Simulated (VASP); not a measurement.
# La8AlGa8O24 (a cell with a defect) in VASP: single point with PBEsol

Aim: the single point of La8AlGa8O24 (a cell with a defect) with PBEsol.

All numbers are computed with VASP 6.6.1; they aren't measurements. Logs are shortened: lines on timing, memory, paths and dates and some standing lists are left out, and cuts for length are marked.

**1. The cell of the first run**

The cell holds a defect, 41 atoms: a = 7.729 Å, b = 7.729 Å, c = 7.729 Å, α = 90.00°, β = 90.00°, γ = 90.00°.

**2. Single point, PBEsol, collinear spin**

INCAR reads:

```
ALGO = Normal
EDIFF = 1E-6
ENCUT = 520
GGA = PS
ISIF = 2
ISMEAR = -1
ISPIN = 2
ISYM = 0
LASPH = True
LCHARG = False
LMAXMIX = 6
LORBIT = 11
LREAL = Auto
LWAVE = False
MAGMOM = 0 0 0 0 0 0 0 0.111 0.111 0.111 0 0 0 0 0 0 0 0.111 0 0 0 0 0 0 0 0 0 0 0.111 0.111 0 0 0 0 0.111 0.111 0 0 0 0 0.111
NBANDS = 200
NELECT = 337.0
NELM = 150
PREC = Accurate
SIGMA = 0.05
```

KPOINTS reads:

```
Automatic mesh
0
Gamma
  1 1 1
  0.25 0.25 0.25
```

POSCAR reads:

```
La8AlGa8O24
1.0
    7.7293080000      0.0000000000      0.0000000000
    0.0000000000      7.7293080000      0.0000000000
    0.0000000000      0.0000000000      7.7293080000
La Ga O Al
8 8 24 1
Direct
    0.0201990000      0.9710850000      0.9997550000
    0.9773150000      0.0016850000      0.5019860000
    0.0028200000      0.4836880000      0.9992850000
    0.9840690000      0.5383460000      0.4990410000
    0.5132010000      0.9867910000      0.9997680000
    0.4897210000      0.0023270000      0.4988370000
    0.5141370000      0.5082780000      0.0007490000
    0.6022910000      0.5261070000      0.5006280000
    0.2395910000      0.2295030000      0.2275610000
    0.2410130000      0.2309290000      0.7738870000
    0.2565120000      0.7397690000      0.2563770000
    0.2568490000      0.7395460000      0.7436160000
    0.7501300000      0.2496380000      0.2464440000
    0.7508070000      0.2493150000      0.7535030000
    0.7551830000      0.7643190000      0.2418750000
    0.7548130000      0.7636270000      0.7587970000
    0.2890040000      0.2995420000      0.0010060000
    0.2039520000      0.1894900000      0.4949160000
    0.2352240000      0.6912480000      0.9991310000
    0.2574280000      0.7950260000      0.5003640000
    0.6855720000      0.2464380000      0.9988860000
    0.7987800000      0.2717290000      0.5008350000
    0.7672190000      0.7735750000      0.0004140000
    0.7546440000      0.7745910000      0.4999580000
    0.9948840000      0.2167220000      0.1938870000
    0.9962410000      0.2157260000      0.8033270000
    0.0034510000      0.7779810000      0.2631520000
    0.0030610000      0.7751860000      0.7373210000
    0.4796760000      0.2824810000      0.3185440000
    0.4766290000      0.2806380000      0.6793430000
    0.5052610000      0.7201360000      0.2390780000
    0.5056240000      0.7196020000      0.7616020000
    0.2797870000      0.9898490000      0.1997060000
    0.2796870000      0.9912190000      0.7981300000
    0.2154510000      0.4851270000      0.3076040000
    0.2141890000      0.4827720000      0.6917860000
    0.7122230000      0.0088480000      0.2658270000
    0.7112130000      0.0083110000      0.7332910000
    0.7773700000      0.5030750000      0.2300630000
    0.7775230000      0.5024590000      0.7703680000
    0.3204380000      0.3794850000      0.4995650000
```

Potentials or basis: VASP PAW PBE potentials, release 64 (La, Ga_d, O, Al).

Run with:

```sh
cat potpaw_PBE.64/La/POTCAR potpaw_PBE.64/Ga_d/POTCAR potpaw_PBE.64/O/POTCAR potpaw_PBE.64/Al/POTCAR > POTCAR
mpirun -np 1 vasp_std > vasp.out
```

OUTCAR:

```text
EDIFF = 1E-6
   ENCUT = 520
   GGA = PS
   ISIF = 2
   ISMEAR = -1
   ISPIN = 2
   ISYM = 0
   LASPH = True
   LORBIT = 11
   LREAL = Auto
   NELECT = 337.0
   NELM = 150
   PREC = Accurate

 ion  position               nearest neighbor table
   1  0.020  0.971  1.000-  25 2.43  26 2.43  23 2.48  27 2.53  28 2.53  33 2.54  34 2.54  19 2.73
                             9 3.16  10 3.16  16 3.20  15 3.20  11 3.24  12 3.24
   2  0.977  0.002  0.502-  18 2.28  24 2.46  22 2.50  28 2.53  27 2.54  20 2.69  38 2.73  37 2.74
                            16 3.21  15 3.22  14 3.24  13 3.26   4 3.58
   3  0.003  0.484  0.999-  19 2.41  40 2.49  39 2.50  25 2.55  26 2.57  17 2.63  10 3.20   9 3.21
                            14 3.27  13 3.28
   4  0.984  0.538  0.499-  35 2.36  36 2.36  22 2.51  24 2.55  28 2.60  27 2.60  39 2.64  40 2.65
                            41 2.88   8 2.95  15 3.18  16 3.19  11 3.22  12 3.23   2 3.58
   5  0.513  0.987  1.000-  33 2.38  34 2.38  21 2.41  23 2.56  38 2.57  37 2.57  32 2.77  31 2.77
                            16 3.15  15 3.16
   6  0.490  0.002  0.499-  20 2.41  37 2.49  38 2.49  30 2.57  29 2.58  18 2.64  24 2.70  41 3.20
                            11 3.30
   7  0.514  0.508  0.001-  17 2.37  21 2.42  31 2.47  32 2.47  19 2.58  39 2.70  40 2.71  16 3.29
                            15 3.30
   8  0.602  0.526  0.501-  24 2.25  41 2.46  22 2.48  40 2.49  39 2.50  29 2.53  30 2.54  32 2.62
                            31 2.63   4 2.95  16 2.96  15 2.96  14 3.12  13 3.12
   9  0.240  0.230  0.228-  17 1.87  33 1.89  25 1.91  29 2.03  35 2.08  18 2.11  41 2.48   1 3.16
                             3 3.21
  10  0.241  0.231  0.774-  17 1.87  34 1.89  26 1.91  30 2.00  36 2.06  18 2.20  41 2.49   1 3.16
                             3 3.20
  11  0.257  0.740  0.256-  31 1.93  20 1.93  27 1.98  33 1.99  19 2.03  35 2.03   4 3.22   1 3.24
                             6 3.30
  12  0.257  0.740  0.744-  20 1.93  32 1.93  28 1.98  34 2.00  19 2.02  36 2.05   4 3.23   1 3.24

  13  0.750  0.250  0.246-  37 1.89  25 1.95  39 1.97  21 1.98  22 2.01  29 2.18   8 3.12   2 3.26
                             3 3.28
  14  0.751  0.249  0.754-  38 1.89  26 1.95  21 1.96  40 1.97  22 2.00  30 2.21   8 3.12   2 3.24
                             3 3.27
  15  0.755  0.764  0.242-  23 1.87  37 1.93  27 1.93  31 1.96  24 2.00  39 2.03   8 2.96   5 3.16
                             4 3.18   1 3.20   2 3.22   7 3.30
  16  0.755  0.764  0.759-  23 1.87  28 1.93  38 1.93  32 1.96  24 2.00  40 2.03   8 2.96   5 3.15
                             4 3.19   1 3.20   2 3.21   7 3.29
  17  0.289  0.300  0.001-  10 1.87   9 1.87   7 2.37   3 2.63
  18  0.204  0.189  0.495-  41 1.72   9 2.11  10 2.20   2 2.28   6 2.64
  19  0.235  0.691  0.999-  12 2.02  11 2.03   3 2.41   7 2.58   1 2.73
  20  0.257  0.795  0.500-  12 1.93  11 1.93   6 2.41   2 2.69
  21  0.686  0.246  0.999-  14 1.96  13 1.98   5 2.41   7 2.42
  22  0.799  0.272  0.501-  14 2.00  13 2.01   8 2.48   2 2.50   4 2.51
[... 227 lines left out ...]
 fundamental gap:      0.8157429399
 Fermi energy:        10.7943237830

 spin component 1

 k-point     1 :       0.2500    0.2500    0.2500
  band No.  band energies     occupation
      1     -22.7278      1.00000
      2     -22.5789      1.00000
      3     -22.5305      1.00000
      4     -22.5078      1.00000
      5     -22.4539      1.00000
      6     -22.4236      1.00000
[... 721 lines left out ...]
    179      12.2352      0.00000
    180      12.2647      0.00000
 Fermi energy:        10.7943237830

 spin component 2

 k-point     1 :       0.2500    0.2500    0.2500
  band No.  band energies     occupation
      1     -22.7182      1.00000
      2     -22.5488      1.00000
      3     -22.5071      1.00000
      4     -22.4674      1.00000
      5     -22.4474      1.00000
      6     -22.4059      1.00000
[... 721 lines left out ...]
    179      12.2488      0.00000
    180      12.2818      0.00000
 [bands above 180 left out]

------------------------ aborting loop because EDIFF is reached ----------------------------------------

  FORCE on cell =-STRESS in cart. coord.  units (eV):
  Direction    XX          YY          ZZ          XY          YZ          ZX
  --------------------------------------------------------------------------------------
  -------------------------------------------------------------------------------------
  Total       13.5401197      4.2730989     -2.6636863      9.9825927      0.1385628      0.1222138
  in kB       46.9798089     14.8262627     -9.2421247     34.6363480      0.4807677      0.4240421
  external PRESSURE =      17.5213156 kB  Pullay stress =       0.0000000 kB

 VOLUME and BASIS-vectors are now :
 -----------------------------------------------------------------------------
  energy-cutoff  :      520.00
  volume of cell :      461.77
      direct lattice vectors                 reciprocal lattice vectors
     7.729308000  0.000000000  0.000000000     0.129377688  0.000000000  0.000000000
     0.000000000  7.729308000  0.000000000     0.000000000  0.129377688  0.000000000
     0.000000000  0.000000000  7.729308000     0.000000000  0.000000000  0.129377688

 POSITION                                       TOTAL-FORCE (eV/Angst)
 -----------------------------------------------------------------------------------
      0.15612      7.50582      7.72741        -0.028730     -0.053907      0.036318
      7.55397      0.01302      3.88000         0.009216      0.023820     -0.054139
      0.02180      3.73857      7.72378         0.030007      0.030354      0.025128
      7.60617      4.16104      3.85724        -0.037005      0.024320      0.027390
      3.96669      7.62721      7.72751         0.047156     -0.000092     -0.010791
      3.78520      0.01799      3.85566        -0.002366     -0.030806      0.033828
[... 33 lines left out ...]
      6.00971      3.88366      5.95441        -0.023102     -0.021448      0.007942
      2.47676      2.93316      3.86129         0.035421      0.081482     -0.007188
 -----------------------------------------------------------------------------------
    total drift:                                0.007920      0.001053     -0.002817

  FREE ENERGIE OF THE ION-ELECTRON SYSTEM (eV)
  ---------------------------------------------------
  free  energy   TOTEN  =      -323.6492773339 eV

  energy  without entropy=     -323.6490367684  energy(sigma->0) =     -323.64915705

 total charge

# of ion       s       p       d       f       tot
--------------------------------------------------
    1        2.030   5.692   0.611   0.233   8.566
    2        2.027   5.696   0.589   0.233   8.544
    3        2.022   5.680   0.570   0.208   8.480
    4        2.035   5.682   0.719   0.280   8.717
    5        2.030   5.690   0.612   0.235   8.567
    6        2.023   5.685   0.576   0.209   8.494
[... 33 lines left out ...]
   40        1.554   3.472   0.000   0.000   5.026
   41        0.377   0.471   0.000   0.000   0.848
--------------------------------------------------
tot         59.274 135.881  87.651   1.902 284.708

 magnetization (x)

# of ion       s       p       d       f       tot
--------------------------------------------------
    1        0.000   0.000   0.001   0.001   0.002
    2        0.000  -0.000   0.002   0.002   0.005
    3        0.001   0.000   0.008   0.007   0.016
    4        0.005   0.004   0.087   0.051   0.147
    5        0.000   0.000   0.001   0.001   0.002
    6        0.000  -0.000   0.003   0.002   0.005
[... 33 lines left out ...]
   40       -0.000  -0.002   0.000   0.000  -0.002
   41        0.042   0.049   0.000   0.000   0.091
--------------------------------------------------
tot          0.081   0.104   0.428   0.098   0.711
```

OSZICAR:

```text
N       E                     dE             d eps       ncg     rms          rms(c)
DAV:   1     0.607778098433E+04    0.60778E+04   -0.11327E+05  3296   0.296E+03
DAV:   2     0.229739272301E+04   -0.37804E+04   -0.34861E+04  3200   0.892E+02
DAV:   3     0.661136788121E+03   -0.16363E+04   -0.14264E+04  3728   0.372E+02
[... 16 lines left out ...]
DAV:  20    -0.323649257952E+03   -0.19499E-04   -0.18364E-04  6064   0.582E-02    0.967E-03
DAV:  21    -0.323649268781E+03   -0.10828E-04   -0.10252E-04  5848   0.457E-02    0.572E-03
DAV:  22    -0.323649272980E+03   -0.41989E-05   -0.43673E-05  4552   0.317E-02    0.457E-03
DAV:  23    -0.323649275630E+03   -0.26503E-05   -0.25319E-05  4800   0.174E-02    0.360E-03
DAV:  24    -0.323649276709E+03   -0.10790E-05   -0.11227E-05  3272   0.142E-02    0.213E-03
DAV:  25    -0.323649277334E+03   -0.62480E-06   -0.48615E-06  2736   0.101E-02
   1 F= -.32364928E+03 E0= -.32364916E+03  d E =-.240565E-03  mag=     0.9995
```

Wall time 50 min (1 thread of Intel Xeon Platinum 8259CL at 2.50GHz (Skylake/Cascade Lake), shared host); peak memory 0.99 GiB.

What came out:

| Quantity | Value |
| --- | --- |
| Free energy | -323.6493 eV |
| Largest force | 0.118 eV/Å |
| Net moment | 1.00 μB per cell |
| Site moments | La +0.00, +0.01, +0.02, +0.15, +0.37 (each value once); Ga +0.00; O +0.00, -0.00, +0.01, +0.02 (each value once); Al +0.09 μB |
| Valence electrons inside the program's atomic spheres | La 8.57, 8.54, 8.48, 8.72, 8.49, 8.52, 8.98 (each value once); Ga 11.80, 11.81, 11.68, 11.67, 11.69, 11.70, 11.83 (each value once); O 5.06, 5.11, 5.01, 5.03, 5.02, 5.07, 5.08, 5.04, 5.05 (each value once); Al 0.85 |

Forces on the atoms (eV/Å):
```
La  -0.029 -0.054  0.036
La   0.009  0.024 -0.054
La   0.030  0.030  0.025
La  -0.037  0.024  0.027
La   0.047  0.000 -0.011
La  -0.002 -0.031  0.034
La  -0.005 -0.021  0.043
La  -0.027 -0.033 -0.037
Ga  -0.006 -0.013 -0.036
Ga  -0.008 -0.014  0.019
Ga   0.002  0.000 -0.008
Ga  -0.003  0.000  0.003
Ga   0.001 -0.004 -0.010
Ga  -0.004 -0.032  0.005
Ga  -0.006  0.002 -0.031
Ga   0.006  0.017  0.020
O    0.009  0.038 -0.050
O   -0.029 -0.082  0.081
O   -0.017  0.001  0.025
O    0.005  0.015 -0.007
O   -0.042  0.018  0.050
O    0.018  0.014 -0.062
O   -0.016  0.014 -0.049
O   -0.001  0.014  0.010
O    0.042  0.024 -0.021
O    0.031 -0.024  0.018
O   -0.021 -0.054  0.016
O   -0.004  0.028 -0.010
O   -0.042 -0.018  0.015
O    0.037  0.023 -0.020
O    0.042 -0.006 -0.041
O   -0.012 -0.027  0.037
O    0.032  0.031 -0.028
O   -0.002 -0.052  0.017
O   -0.009 -0.014  0.003
O    0.009  0.072 -0.010
O   -0.049  0.028  0.047
O    0.018  0.048 -0.019
O    0.021 -0.046 -0.028
O   -0.023 -0.021  0.008
Al   0.035  0.081 -0.007
```

Levels at points of the mesh, in eV from the Fermi level:
Spin up:
```tsv
k point	band 166	band 167	band 168	band 169	band 170	band 171	band 172	band 173
(0.25, 0.25, 0.25)	-3.96	-3.93	-3.82	-0.41	0.60	1.14	1.17	1.25
```
Spin down:
| k point | band 165 | band 166 | band 167 | band 168 | band 169 | band 170 | band 171 | band 172 |
| --- | --- | --- | --- | --- | --- | --- | --- | --- |
| (0.25, 0.25, 0.25) | -3.99 | -3.95 | -3.92 | -3.81 | 0.42 | 0.62 | 1.17 | 1.21 |

Caveat: the cell carries a net charge on a neutralising background, which shifts energy and pressure; the cell is charged against a uniform background, so pressure and absolute levels hang on convention; the PAW data sets were made with another functional, which shifts forces and pressure a little; spin-orbit coupling is left out, which moves the levels of the heavy elements.
